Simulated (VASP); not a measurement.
Set up this calculation in VASP 6.6.1, as the native input.

```yaml
Task: single point
Functional: PBE
Potentials_or_basis: VASP PAW PBE potentials, release 64 (Si, Ge_d)
Cutoff: 500 eV
k_mesh: 3 × 3 × 3
Occupations: gaussian, width 0.2 eV
Spin: no spin polarisation
Dipole_correction: no
Further_INCAR_settings: ALGO = Normal; EDIFF = 1e-06; NBANDS = 51
```

The structure of Si3Ge2 lies in POSCAR:

```
Si3Ge2
1.0
    5.9438055299      0.0000000000      0.0000000000
    0.0000000000      5.9438055299      0.0000000000
    0.0000000000      0.0000000000      5.9438055299
Si Ge
6 4
Direct
    0.0000000000      0.5000000000      0.5000000000
    0.0000000000      0.5000000000      0.0000000000
    0.5000000000      0.0000000000      0.5000000000
    0.0000000000      0.0000000000      0.5000000000
    0.5000000000      0.0000000000      0.0000000000
    0.5000000000      0.5000000000      0.0000000000
    0.2500000000      0.2500000000      0.2500000000
    0.2500000000      0.7500000000      0.7500000000
    0.7500000000      0.7500000000      0.2500000000
    0.7500000000      0.2500000000      0.7500000000
```

The cell was generated, and may not be a known phase.

These files were run (other wordings do the same):

INCAR

```
SYSTEM = Si3Ge2
ALGO     = Normal         ! electronic algorithm
EDIFF    = 1E-6           ! SCF threshold, eV
ENCUT    = 500            ! plane-wave cutoff, eV
GGA      = PE             ! functional
GGA_COMPAT= .FALSE.      
ISIF     = 2              ! what is computed and relaxed
ISMEAR   = 0              ! smearing method
LASPH    = .TRUE.         ! aspherical terms in the spheres
LCHARG   = .FALSE.        ! write CHGCAR
LREAL    = .FALSE.        ! projectors in reciprocal space
LWAVE    = .FALSE.        ! write WAVECAR
NBANDS   = 51             ! bands
NELM     = 120            ! most SCF steps
PREC     = Accurate       ! precision mode
SIGMA    = 0.2            ! smearing width, eV
```

KPOINTS

```
k-points
0
G
  3 3 3
  0 0 0
```

Potentials or basis: VASP PAW PBE potentials, release 64 (Si, Ge_d).

Launch:

```bash
$ cat potpaw_PBE.64/Si/POTCAR potpaw_PBE.64/Ge_d/POTCAR > POTCAR
$ mpirun -np 1 vasp_std > vasp.out
```

It gave:

```yaml
Pressure: 0.7 GPa
Band_gap_on_the_k_mesh: zero (bands 40 and 41 overlap by 0.30 eV)
```

Caveat: semilocal functionals underestimate gaps, and a narrow one can read as zero.

Run time: 37 s on 1 thread of Intel(R) Xeon(R) Processor (Emerald Rapids), on a shared host, peak memory 0.31 GiB.
